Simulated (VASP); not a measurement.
# C in VASP: single point with r2SCAN+rVV10

Aim: the single point of C with r2SCAN+rVV10.

All numbers are computed with VASP 6.6.1; they aren't measurements. Logs are shortened: lines on timing, memory, paths and dates and some standing lists are left out, and cuts for length are marked.

### Step 1. The cell of the first run

The cell holds a slab with vacuum, 2 atoms: a = 2.455 Å, b = 2.455 Å, c = 24.867 Å, α = 90.00°, β = 90.00°, γ = 120.00°.

### Step 2. Single point, r2SCAN+rVV10

The input, POSCAR:

```
C
1.0
    2.4551590381      0.0000000000      0.0000000000
   -1.2275795191      2.1262300973      0.0000000000
    0.0000000000      0.0000000000     24.8674082319
C
2
Direct
    0.3333333333      0.6666666667      0.7325324796
    1.0000000000      0.0000000000      0.7325440277
```

The input, INCAR.step1:

```
SYSTEM = C
PREC = Accurate
ENCUT = 580
ISMEAR = 0
SIGMA = 0.04
LREAL = .FALSE.
LASPH = .TRUE.
NELM = 120
LDIPOL = .TRUE.
IDIPOL = 3
DIPOL = 0.5 0.5 0.733
NBANDS = 11
GGA = PE
ALGO = Normal
EDIFF = 1E-5
LWAVE = .TRUE.
LCHARG = .FALSE.
GGA_COMPAT = .FALSE.
NELMDL = -8
```

The input, INCAR.step2:

```
SYSTEM = C
PREC = Accurate
ENCUT = 580
EDIFF = 1E-6
ISMEAR = 0
SIGMA = 0.04
LREAL = .FALSE.
LASPH = .TRUE.
NELM = 120
ALGO = Normal
ISIF = 2
LWAVE = .FALSE.
LCHARG = .TRUE.
LDIPOL = .TRUE.
IDIPOL = 3
DIPOL = 0.5 0.5 0.733
METAGGA = R2SCAN
LMIXTAU = .TRUE.
LUSE_VDW = .TRUE.
IVDW_NL = 2
BPARAM = 11.95
CPARAM = 0.0093
LELF = .TRUE.
LVHAR = .TRUE.
LVACPOTAV = .TRUE.
NBANDS = 11
ISTART = 1
GGA_COMPAT = .FALSE.
```

The input, KPOINTS:

```
Automatic mesh
0
G
  18 18 1
  0 0 0
```

Potentials or basis: VASP PAW PBE potentials, release 64 (C).

The run is started by

```sh
$ cat potpaw_PBE.64/C/POTCAR > POTCAR
$ cp INCAR.step1 INCAR
$ mpirun -np 1 vasp_std > vasp.out
$ cp INCAR.step2 INCAR
$ mpirun -np 1 vasp_std > vasp.out
```

OUTCAR:

```text
SYSTEM = C
   PREC = Accurate
   ENCUT = 580
   EDIFF = 1E-6
   ISMEAR = 0
   LREAL = .FALSE.
   LASPH = .TRUE.
   NELM = 120
   ISIF = 2
   METAGGA = R2SCAN
   IVDW_NL = 2
   BPARAM = 11.95
   ISTART = 1

 ion  position               nearest neighbor table
   1  0.333  0.667  0.733-   2 1.42   2 1.42   2 1.42
   2  0.000  0.000  0.733-   1 1.42   1 1.42   1 1.42

  LATTYP: Found a hexagonal cell.
 ALAT       =     2.4551590381
 C/A-ratio  =    10.1286343760

  Lattice vectors:

 A1 = (   2.4551590381,   0.0000000000,   0.0000000000)
 A2 = (  -1.2275795191,   2.1262300973,   0.0000000000)
 A3 = (   0.0000000000,   0.0000000000,  24.8674082319)

Analysis of symmetry for initial positions (statically):
=====================================================================
 Subroutine PRICEL returns:
 Original cell was already a primitive cell.

 Routine SETGRP: Setting up the symmetry group for a
 hexagonal supercell.

 Subroutine GETGRP returns: Found 12 space group operations
 (whereof  6 operations were pure point group operations)
 out of a pool of 24 trial point group operations.

The static configuration has the point symmetry C_3v.
 The point group associated with its full space group is D_3d.

Analysis of symmetry for dynamics (positions and initial velocities):
=====================================================================
 Subroutine PRICEL returns:
 Original cell was already a primitive cell.

 Routine SETGRP: Setting up the symmetry group for a
 hexagonal supercell.

 Subroutine GETGRP returns: Found 12 space group operations
 (whereof  6 operations were pure point group operations)
 out of a pool of 24 trial point group operations.

The dynamic configuration has the point symmetry C_3v.
 The point group associated with its full space group is D_3d.

 Subroutine INISYM returns: Found 12 space group operations
 (whereof  6 operations are pure point group operations),
 and found     1 'primitive' translations

----------------------------------------------------------------------------------------

                                     Primitive cell

  volume of cell :     129.8137

  direct lattice vectors                    reciprocal lattice vectors
     2.455159038  0.000000000  0.000000000     0.407305590  0.235157992  0.000000000
    -1.227579519  2.126230097  0.000000000     0.000000000  0.470315984  0.000000000
     0.000000000  0.000000000 24.867408232     0.000000000  0.000000000  0.040213278

  length of vectors
     2.455159038  2.455159038 24.867408232     0.470315984  0.470315984  0.040213278

  position of ions in fractional coordinates (direct lattice)
     0.333333333  0.666666667  0.732532480
     0.000000000  0.000000000  0.732544028

  ion indices of the primitive-cell ions
   primitive index   ion index
                 1           1
                 2           2

----------------------------------------------------------------------------------------

 KPOINTS: Automatic mesh

Automatic generation of k-mesh.
 Grid dimensions read from file:
 generate k-points for:   18   18    1

 Generating k-lattice:

  Cartesian coordinates                     Fractional coordinates (reciprocal lattice)
     0.022628088  0.013064333  0.000000000     0.055555556 -0.000000000  0.000000000
     0.000000000  0.026128666  0.000000000     0.000000000  0.055555556  0.000000000
     0.000000000  0.000000000  0.040213278     0.000000000  0.000000000  1.000000000

  Length of vectors
     0.026128666  0.026128666  0.040213278

  Shift w.r.t. Gamma in fractional coordinates (k-lattice)
     0.000000000  0.000000000  0.000000000

 Subroutine IBZKPT returns following result:
 ===========================================

 Found     37 irreducible k-points:

 Following reciprocal coordinates:
            Coordinates               Weight
  0.000000  0.000000  0.000000      1.000000
  0.055556  0.000000  0.000000      6.000000
  0.111111  0.000000  0.000000      6.000000
  0.166667  0.000000  0.000000      6.000000
  0.222222  0.000000  0.000000      6.000000
  0.277778  0.000000  0.000000      6.000000
[... 16 lines left out ...]
  0.333333  0.111111  0.000000     12.000000
  0.388889  0.111111  0.000000     12.000000
 [... further k-points ...]
   k-points           NKPTS =     37   k-points in BZ     NKDIM =     37   number of bands    NBANDS=     11
   number of dos      NEDOS =    301   number of ions     NIONS =      2
   total plane-waves  NPLWV =  78400
   dimension x,y,z NGX =    20 NGY =   20 NGZ =  196
   dimension x,y,z NGXF=    40 NGYF=   40 NGZF=  392
   ions per type =               2
   NGX,Y,Z   is equivalent  to a cutoff of  13.54, 13.54, 13.10 a.u.
   NGXF,Y,Z  is equivalent  to a cutoff of  27.09, 27.09, 26.21 a.u.
 SYSTEM =  C
   PREC   = accura    normal or accurate (medium, high low for compatibility)
   ISTART =      1    job   : 0-new  1-cont  2-samecut
   ICHARG =      0    charge: 1-file 2-atom 10-const
   ISPIN  =      1    spin polarized calculation?
   LNONCOLLINEAR =      F non collinear calculations
   LSORBIT =      F    spin-orbit coupling
   LASPH  =      T    aspherical Exc in radial PAW
   ENCUT  =  580.0 eV  42.63 Ry    6.53 a.u.   4.82  4.82 48.83*2*pi/ulx,y,z
   NELM   =    120;   NELMIN=  2; NELMDL=  0     # of ELM steps
   EDIFF  = 0.1E-05   stopping-criterion for ELM
   LREAL  =      F    real-space projection
   EDIFFG = 0.1E-04   stopping-criterion for IOM
   NSW    =      0    number of steps for IOM
   IBRION =     -1    ionic relax: 0-MD 1-quasi-New 2-CG
   NFREE  =      0    steps in history (QN), initial steepest desc. (CG)
   ISIF   =      2    stress and relaxation
   ISYM   =      2    0-nonsym 1-usesym 2-fastsym
   POTIM  = 0.5000    time-step for ionic-motion
   TEBEG  =    0.0;   TEEND  =   0.0 temperature during run
   PSTRESS=    0.0 pullay stress
   NELECT =       8.0000    total number of electrons
   NUPDOWN=      -1.0000    fix difference up-down
   EMIN   =  10.00;   EMAX   =-10.00  energy-range for DOS
   EFERMI =   0.00;   METHOD = LEGACY
   ISMEAR =     0;   SIGMA  =   0.04  broadening in eV -4-tet -1-fermi 0-gaus
   EFERMI_NEDOS =   21; number of points for ismear=-14 and -15
   IALGO  =     38    algorithm
   IMIX   =      4    mixing-type and parameters
     AMIX     =   0.40;   BMIX     =  1.00
     AMIX_MAG =   1.60;   BMIX_MAG =  1.00
  volume/ion in A,a.u.               =      64.91       438.01
  Fermi-wavevector in a.u.,A,eV,Ry     =   0.646643  1.221978  5.689240  0.418147
  Thomas-Fermi vector in A             =   1.714692
   LORBIT       =      0    0 simple, 1 ext, 2 COOP (PROOUT), +10 PAW based schemes
   METAGGA = R2SCAN    functional components
   LHFCALC =     F    Hartree Fock is set to
   AEXX    =    0.0000 exact exchange contribution
   IVDW_NL    =     2    kernel type
   BPARAM     =11.9500
   IVDW    =     0    specifies the selected vdW correction
   LEPSILON=     F    determine dielectric tensor
   LRPA    =     F    only Hartree local field effects (RPA)
 non-spin polarized calculation
 Gauss-broadening in eV      SIGMA  =   0.04
  energy-cutoff  :      580.00
  volume of cell :      129.81
 maximum number of plane-waves:      4159
 NGX is ok and might be reduce to    20

 dipolmoment           0.000000      0.000000      0.000000 electrons x Angstroem

 number of electron       8.0000000 magnetization

 dipolmoment           0.000000      0.000000     -0.000000 electrons x Angstroem

 Free energy of the ion-electron system (eV)
  ---------------------------------------------------
  ext. energy  EPLUGINS =         0.00000000
  ---------------------------------------------------
  free energy    TOTEN  =       -19.59818206 eV

  energy without entropy =      -19.59790344  energy(sigma->0) =      -19.59804275

 E-fermi :  -3.0489     XC(G=0):  -1.7472

 val. band max:       -3.0489392337   @ k =   0.3333   0.3333   0.0000
 cond. band min:      -3.0489364683   @ k =   0.3333   0.3333   0.0000
 fundamental gap:      0.0000027654
 Fermi energy:        -3.0489378509

 k-point     1 :       0.0000    0.0000    0.0000
  band No.  band energies     occupation
      1     -23.9272      2.00000
      2     -11.2092      2.00000
      3      -6.2817      2.00000
      4      -6.2817      2.00000
      5       0.5049      0.00000
      6       1.2200      0.00000
      7       1.3712      0.00000
      8       1.9665      0.00000
      9       2.2138      0.00000
     10       3.2914      0.00000
     11       3.6526      0.00000

 k-point     2 :       0.0556    0.0000    0.0000
  band No.  band energies     occupation
      1     -23.8496      2.00000
      2     -11.1163      2.00000
      3      -6.6045      2.00000
      4      -6.4503      2.00000
      5       0.6059      0.00000
      6       1.3219      0.00000
      7       1.4738      0.00000
      8       2.0686      0.00000
      9       2.3159      0.00000
     10       3.3931      0.00000
     11       3.7539      0.00000

 k-point     3 :       0.1111    0.0000    0.0000
  band No.  band energies     occupation
      1     -23.6169      2.00000
      2     -10.8387      2.00000
      3      -7.4887      2.00000
      4      -6.8974      2.00000
      5       0.9092      0.00000
      6       1.6276      0.00000
      7       1.7815      0.00000
      8       2.3748      0.00000
      9       2.6222      0.00000
     10       3.6980      0.00000
     11       4.0580      0.00000
[... 267 lines left out ...]
 k-point    23 :       0.3333    0.1111    0.0000
  band No.  band energies     occupation
      1     -19.9985      2.00000
      2     -14.7376      2.00000
      3     -10.5386      2.00000
      4      -6.7334      2.00000
      5       0.5328      0.00000
      6       5.7234      0.00000
      7       6.2319      0.00000
      8       6.4862      0.00000
      9       6.7075      0.00000
     10       7.2498      0.00000
     11       7.5294      0.00000

 k-point    24 :       0.3889    0.1111    0.0000
  band No.  band energies     occupation
      1     -18.9524      2.00000
      2     -16.1038      2.00000
      3     -10.7781      2.00000
      4      -5.7737      2.00000
      5      -0.7504      0.00000
      6       6.0797      0.00000
      7       7.2531      0.00000
      8       7.9648      0.00000
      9       8.2440      0.00000
     10       8.7467      0.00000
     11       9.0528      0.00000

 [... further k-points ...]

------------------------ aborting loop because EDIFF is reached ----------------------------------------

  FORCE on cell =-STRESS in cart. coord.  units (eV):
  Direction    XX          YY          ZZ          XY          YZ          ZX
  --------------------------------------------------------------------------------------
  -------------------------------------------------------------------------------------
  Total        0.0838798      0.0838798     -0.0409757     -0.0000000      0.0000000     -0.0000000
  in kB        1.0352552      1.0352552     -0.5057279     -0.0000000      0.0000000     -0.0000000
  external PRESSURE =       0.5215942 kB  Pullay stress =       0.0000000 kB

 VOLUME and BASIS-vectors are now :
 -----------------------------------------------------------------------------
  energy-cutoff  :      580.00
  volume of cell :      129.81
      direct lattice vectors                 reciprocal lattice vectors
     2.455159038  0.000000000  0.000000000     0.407305590  0.235157992  0.000000000
    -1.227579519  2.126230097  0.000000000     0.000000000  0.470315984  0.000000000
     0.000000000  0.000000000 24.867408232     0.000000000  0.000000000  0.040213278

 POSITION                                       TOTAL-FORCE (eV/Angst)
 -----------------------------------------------------------------------------------
     -0.00000      1.41749     18.21618         0.000000     -0.000000      0.005022
      0.00000      0.00000     18.21647        -0.000000      0.000000     -0.005022
 -----------------------------------------------------------------------------------
    total drift:                                0.000001     -0.000001      0.000010

  FREE ENERGIE OF THE ION-ELECTRON SYSTEM (eV)
  ---------------------------------------------------
  free  energy   TOTEN  =       -19.5981820563 eV

  energy  without entropy=      -19.5979034442  energy(sigma->0) =      -19.59804275

 vacuum level on the upper side and lower side of the slab         1.220         1.220
```

It took 8 min on 1 thread of Intel Xeon 8481C, shared host; peak memory 0.58 GiB.

What came out:

- Free energy: -19.5982 eV
- Largest force: 0.005 eV/Å
- Band gap on the k mesh: zero (filled and empty bands touch)

Forces on the atoms (eV/Å):
```
C    0.000  0.000  0.005
C    0.000  0.000 -0.005
```

Levels at points of the mesh, in eV from the Fermi level:
```
           k point  band 1  band 2  band 3  band 4  band 5  band 6  band 7  band 8
(0.00, 0.00, 0.00)  -20.88   -8.16   -3.23   -3.23    3.55    4.27    4.42    5.02
(0.50, 0.00, 0.00)  -15.34  -14.12   -6.85   -2.54    1.80    7.77   11.64   11.72
```

Caveat: the PAW data sets were made with another functional, which shifts forces and pressure a little.
